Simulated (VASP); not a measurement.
# CsSe (Fd-3m) in VASP: single point with PBE

Aim: the single point of CsSe with PBE.

Program: VASP 6.6.1. These are calculated values, not measurements. Logs are shortened: lines on timing, memory, paths and dates and some standing lists are left out, and cuts for length are marked.

### 1 The cell of the first run

Symmetry: Fd-3m, No. 227, cubic system. Conventional cell: a = 8.480 Å, b = 8.480 Å, c = 8.480 Å, α = 90.00°, β = 90.00°, γ = 90.00°. Cs (site symmetry -43m) has 4 Cs at 3.67 Å and 10 Se at 3.67 to 4.24 Å within 4.8 Å. Se (site symmetry -43m) has 10 Cs at 3.67 to 4.24 Å and 4 Se at 3.67 Å within 4.8 Å.

### 2 Single point, PBE

The input, INCAR:

```
ALGO = Normal
EDIFF = 1E-7
ENCUT = 520
GGA = PE
ISIF = 2
ISMEAR = 0
LASPH = True
LCHARG = False
LREAL = False
LWAVE = False
NBANDS = 23
NELM = 80
PREC = Accurate
SIGMA = 0.1
```

The input, KPOINTS:

```
k-points
0
Gamma
  10 10 10
```

The input, POSCAR:

```
CsSe
1.0
    0.0000000000      4.2398231364      4.2398231364
    4.2398231364      0.0000000000      4.2398231364
    4.2398231364      4.2398231364      0.0000000000
Cs Se
2 2
Direct
    0.5000000000      0.5000000000      0.5000000000
    0.7500000000      0.7500000000      0.7500000000
    0.0000000000      0.0000000000      0.0000000000
    0.2500000000      0.2500000000      0.2500000000
```

Potentials or basis: VASP PAW PBE potentials, release 64 (Cs_sv, Se).

Launch:

```sh
$ cat potpaw_PBE.64/Cs_sv/POTCAR potpaw_PBE.64/Se/POTCAR > POTCAR
$ mpirun -np 1 vasp_std > vasp.out
```

OUTCAR:

```text
EDIFF = 1E-7
   ENCUT = 520
   GGA = PE
   ISIF = 2
   ISMEAR = 0
   LASPH = True
   LREAL = False
   NELM = 80
   PREC = Accurate

 ion  position               nearest neighbor table
   1  0.500  0.500  0.500-
   2  0.750  0.750  0.750-
   3  0.000  0.000  0.000-
   4  0.250  0.250  0.250-

  LATTYP: Found a face centered cubic cell.
 ALAT       =     8.4796462728

  Lattice vectors:

 A1 = (   0.0000000000,   4.2398231364,   4.2398231364)
 A2 = (   4.2398231364,   0.0000000000,   4.2398231364)
 A3 = (   4.2398231364,   4.2398231364,   0.0000000000)

Analysis of symmetry for initial positions (statically):
=====================================================================
 Subroutine PRICEL returns:
 Original cell was already a primitive cell.

 Routine SETGRP: Setting up the symmetry group for a
 face centered cubic supercell.

 Subroutine GETGRP returns: Found 48 space group operations
 (whereof 24 operations were pure point group operations)
 out of a pool of 48 trial point group operations.

The static configuration has the point symmetry T_d .
 The point group associated with its full space group is O_h .

Analysis of symmetry for dynamics (positions and initial velocities):
=====================================================================
 Subroutine PRICEL returns:
 Original cell was already a primitive cell.

 Routine SETGRP: Setting up the symmetry group for a
 face centered cubic supercell.

 Subroutine GETGRP returns: Found 48 space group operations
 (whereof 24 operations were pure point group operations)
 out of a pool of 48 trial point group operations.

The dynamic configuration has the point symmetry T_d .
 The point group associated with its full space group is O_h .

 Subroutine INISYM returns: Found 48 space group operations
 (whereof 24 operations are pure point group operations),
 and found     1 'primitive' translations

----------------------------------------------------------------------------------------

                                     Primitive cell

  volume of cell :     152.4310

  direct lattice vectors                    reciprocal lattice vectors
     0.000000000  4.239823136  4.239823136    -0.117929448  0.117929448  0.117929448
     4.239823136  0.000000000  4.239823136     0.117929448 -0.117929448  0.117929448
     4.239823136  4.239823136  0.000000000     0.117929448  0.117929448 -0.117929448

  length of vectors
     5.996015382  5.996015382  5.996015382     0.204259795  0.204259795  0.204259795

  position of ions in fractional coordinates (direct lattice)
     0.500000000  0.500000000  0.500000000
     0.750000000  0.750000000  0.750000000
     0.000000000  0.000000000  0.000000000
     0.250000000  0.250000000  0.250000000

  ion indices of the primitive-cell ions
   primitive index   ion index
                 1           1
                 2           2
                 3           3
                 4           4

----------------------------------------------------------------------------------------

 KPOINTS: k-points

Automatic generation of k-mesh.
 Grid dimensions read from file:
 generate k-points for:   10   10   10

 Generating k-lattice:

  Cartesian coordinates                     Fractional coordinates (reciprocal lattice)
    -0.011792945  0.011792945  0.011792945     0.100000000  0.000000000  0.000000000
     0.011792945 -0.011792945  0.011792945     0.000000000  0.100000000  0.000000000
     0.011792945  0.011792945 -0.011792945     0.000000000  0.000000000  0.100000000

  Length of vectors
     0.020425979  0.020425979  0.020425979

  Shift w.r.t. Gamma in fractional coordinates (k-lattice)
     0.000000000  0.000000000  0.000000000

 Subroutine IBZKPT returns following result:
 ===========================================

 Found     47 irreducible k-points:

 Following reciprocal coordinates:
            Coordinates               Weight
  0.000000  0.000000  0.000000      1.000000
  0.100000  0.000000  0.000000      8.000000
  0.200000  0.000000  0.000000      8.000000
  0.300000  0.000000  0.000000      8.000000
  0.400000  0.000000  0.000000      8.000000
  0.500000  0.000000  0.000000      4.000000
[... 16 lines left out ...]
  0.300000  0.300000  0.000000      6.000000
  0.400000  0.300000  0.000000     24.000000
 [... further k-points ...]
   k-points           NKPTS =     47   k-points in BZ     NKDIM =     47   number of bands    NBANDS=     23
   number of dos      NEDOS =    301   number of ions     NIONS =      4
   total plane-waves  NPLWV = 110592
   dimension x,y,z NGX =    48 NGY =   48 NGZ =   48
   dimension x,y,z NGXF=    96 NGYF=   96 NGZF=   96
   ions per type =               2   2
   NGX,Y,Z   is equivalent  to a cutoff of  13.31, 13.31, 13.31 a.u.
   NGXF,Y,Z  is equivalent  to a cutoff of  26.62, 26.62, 26.62 a.u.
 SYSTEM =  unknown system
   PREC   = accura    normal or accurate (medium, high low for compatibility)
   ISTART =      0    job   : 0-new  1-cont  2-samecut
   ICHARG =      2    charge: 1-file 2-atom 10-const
   ISPIN  =      1    spin polarized calculation?
   LNONCOLLINEAR =      F non collinear calculations
   LSORBIT =      F    spin-orbit coupling
   LASPH  =      T    aspherical Exc in radial PAW
   ENCUT  =  520.0 eV  38.22 Ry    6.18 a.u.  11.15 11.15 11.15*2*pi/ulx,y,z
   NELM   =     80;   NELMIN=  2; NELMDL= -5     # of ELM steps
   EDIFF  = 0.1E-06   stopping-criterion for ELM
   LREAL  =      F    real-space projection
   EDIFFG = 0.1E-05   stopping-criterion for IOM
   NSW    =      0    number of steps for IOM
   IBRION =     -1    ionic relax: 0-MD 1-quasi-New 2-CG
   NFREE  =      0    steps in history (QN), initial steepest desc. (CG)
   ISIF   =      2    stress and relaxation
   ISYM   =      2    0-nonsym 1-usesym 2-fastsym
   POTIM  = 0.5000    time-step for ionic-motion
   TEBEG  =    0.0;   TEEND  =   0.0 temperature during run
   PSTRESS=    0.0 pullay stress
   NELECT =      30.0000    total number of electrons
   NUPDOWN=      -1.0000    fix difference up-down
   EMIN   =  10.00;   EMAX   =-10.00  energy-range for DOS
   EFERMI =   0.00;   METHOD = LEGACY
   ISMEAR =     0;   SIGMA  =   0.10  broadening in eV -4-tet -1-fermi 0-gaus
   EFERMI_NEDOS =   21; number of points for ismear=-14 and -15
   IALGO  =     38    algorithm
   IMIX   =      4    mixing-type and parameters
     AMIX     =   0.40;   BMIX     =  1.00
     AMIX_MAG =   1.60;   BMIX_MAG =  1.00
  volume/ion in A,a.u.               =      38.11       257.16
  Fermi-wavevector in a.u.,A,eV,Ry     =   0.952264  1.799519 12.337863  0.906807
  Thomas-Fermi vector in A             =   2.080811
   LORBIT       =      0    0 simple, 1 ext, 2 COOP (PROOUT), +10 PAW based schemes
   GGA     = PE    functional components
   LHFCALC =     F    Hartree Fock is set to
   AEXX    =    0.0000 exact exchange contribution
   IVDW    =     0    specifies the selected vdW correction
   LEPSILON=     F    determine dielectric tensor
   LRPA    =     F    only Hartree local field effects (RPA)
 non-spin polarized calculation
 Gauss-broadening in eV      SIGMA  =   0.10
  energy-cutoff  :      520.00
  volume of cell :      152.43
 maximum number of plane-waves:      4126
 NGX is ok and might be reduce to    48

 number of electron      29.9999996 magnetization

 Free energy of the ion-electron system (eV)
  ---------------------------------------------------
  ext. energy  EPLUGINS =         0.00000000
  ---------------------------------------------------
  free energy    TOTEN  =       -10.36335095 eV

  energy without entropy =      -10.32279169  energy(sigma->0) =      -10.34307132

 E-fermi :   1.5606     XC(G=0):  -8.3753

 val. band max:        1.5483764030   @ k =   0.5000   0.0000   0.0000
 cond. band min:       1.5730437787   @ k =  -0.4000   0.4000   0.2000
 fundamental gap:      0.0246673756
 Fermi energy:         1.5606312703

 k-point     1 :       0.0000    0.0000    0.0000
  band No.  band energies     occupation
      1     -20.4224      2.00000
      2     -19.9828      2.00000
      3     -10.0562      2.00000
      4      -9.2374      2.00000
      5      -7.4992      2.00000
      6      -7.4992      2.00000
[... 15 lines left out ...]
     22       7.4493      0.00000
     23       8.8365      0.00000

 k-point     2 :       0.1000    0.0000    0.0000
  band No.  band energies     occupation
      1     -20.4145      2.00000
      2     -19.9911      2.00000
      3     -10.0532      2.00000
      4      -9.2566      2.00000
      5      -7.5140      2.00000
      6      -7.5140      2.00000
[... 15 lines left out ...]
     22       7.3623      0.00000
     23       8.7330      0.00000

 k-point     3 :       0.2000    0.0000    0.0000
  band No.  band energies     occupation
      1     -20.3924      2.00000
      2     -20.0145      2.00000
      3     -10.0448      2.00000
      4      -9.3096      2.00000
      5      -7.5500      2.00000
      6      -7.5500      2.00000
[... 15 lines left out ...]
     22       7.1459      0.00000
     23       8.6484      0.00000

 k-point     4 :       0.3000    0.0000    0.0000
  band No.  band energies     occupation
      1     -20.3607      2.00000
      2     -20.0478      2.00000
      3     -10.0320      2.00000
      4      -9.3828      2.00000
      5      -7.5902      2.00000
      6      -7.5902      2.00000
[... 15 lines left out ...]
     22       6.8994      0.00000
     23       8.4269      0.00000

 k-point     5 :       0.4000    0.0000    0.0000
  band No.  band energies     occupation
      1     -20.3290      2.00000
      2     -20.0808      2.00000
      3     -10.0175      2.00000
      4      -9.4505      2.00000
      5      -7.6200      2.00000
      6      -7.6200      2.00000
[... 434 lines left out ...]
 k-point    22 :      -0.2000    0.2000    0.0000
  band No.  band energies     occupation
      1     -20.3480      2.00000
      2     -20.0610      2.00000
      3     -10.0170      2.00000
      4      -9.4171      2.00000
      5      -7.5930      2.00000
      6      -7.5906      2.00000
[... 15 lines left out ...]
     22       6.8625      0.00000
     23       7.9503      0.00000

 k-point    23 :       0.3000    0.3000    0.0000
  band No.  band energies     occupation
      1     -20.3337      2.00000
      2     -20.0759      2.00000
      3      -9.9799      2.00000
      4      -9.4611      2.00000
      5      -7.6978      2.00000
      6      -7.6978      2.00000
[... 15 lines left out ...]
     22       6.6229      0.00000
     23       6.6229      0.00000

 k-point    24 :       0.4000    0.3000    0.0000
  band No.  band energies     occupation
      1     -20.3025      2.00000
      2     -20.1081      2.00000
      3      -9.9419      2.00000
      4      -9.5383      2.00000
      5      -7.7266      2.00000
      6      -7.7029      2.00000
[... 15 lines left out ...]
     22       6.9350      0.00000
     23       7.0681      0.00000

 [... further k-points ...]

------------------------ aborting loop because EDIFF is reached ----------------------------------------

  FORCE on cell =-STRESS in cart. coord.  units (eV):
  Direction    XX          YY          ZZ          XY          YZ          ZX
  --------------------------------------------------------------------------------------
  -------------------------------------------------------------------------------------
  Total        0.0562812      0.0562812      0.0562812     -0.0000000     -0.0000000     -0.0000000
  in kB        0.5915626      0.5915626      0.5915626     -0.0000000     -0.0000000     -0.0000000
  external PRESSURE =       0.5915626 kB  Pullay stress =       0.0000000 kB

 VOLUME and BASIS-vectors are now :
 -----------------------------------------------------------------------------
  energy-cutoff  :      520.00
  volume of cell :      152.43
      direct lattice vectors                 reciprocal lattice vectors
     0.000000000  4.239823136  4.239823136    -0.117929448  0.117929448  0.117929448
     4.239823136  0.000000000  4.239823136     0.117929448 -0.117929448  0.117929448
     4.239823136  4.239823136  0.000000000     0.117929448  0.117929448 -0.117929448

 POSITION                                       TOTAL-FORCE (eV/Angst)
 -----------------------------------------------------------------------------------
      4.23982      4.23982      4.23982        -0.000000     -0.000000      0.000000
      6.35973      6.35973      6.35973         0.000000      0.000000     -0.000000
      0.00000      0.00000      0.00000        -0.000000      0.000000      0.000000
      2.11991      2.11991      2.11991         0.000000      0.000000      0.000000
 -----------------------------------------------------------------------------------
    total drift:                               -0.000000     -0.000000     -0.000000

  FREE ENERGIE OF THE ION-ELECTRON SYSTEM (eV)
  ---------------------------------------------------
  free  energy   TOTEN  =       -10.3633509520 eV

  energy  without entropy=      -10.3227916896  energy(sigma->0) =      -10.34307132
```

It took 2.1 min on 1 thread of AMD EPYC 9R45 (Zen 5), shared host; peak memory 0.36 GiB.

What came out:

| Quantity | Value |
| --- | --- |
| Free energy | -10.3634 eV |
| Pressure | 0.1 GPa |
| Band gap on the k mesh | zero (bands 15 and 16 overlap by 0.61 eV) |

Caveat: spin-orbit coupling is left out, which moves the levels of the heavy elements.

The gap in the log of VASP goes by the Fermi energy; the results here count the filled bands.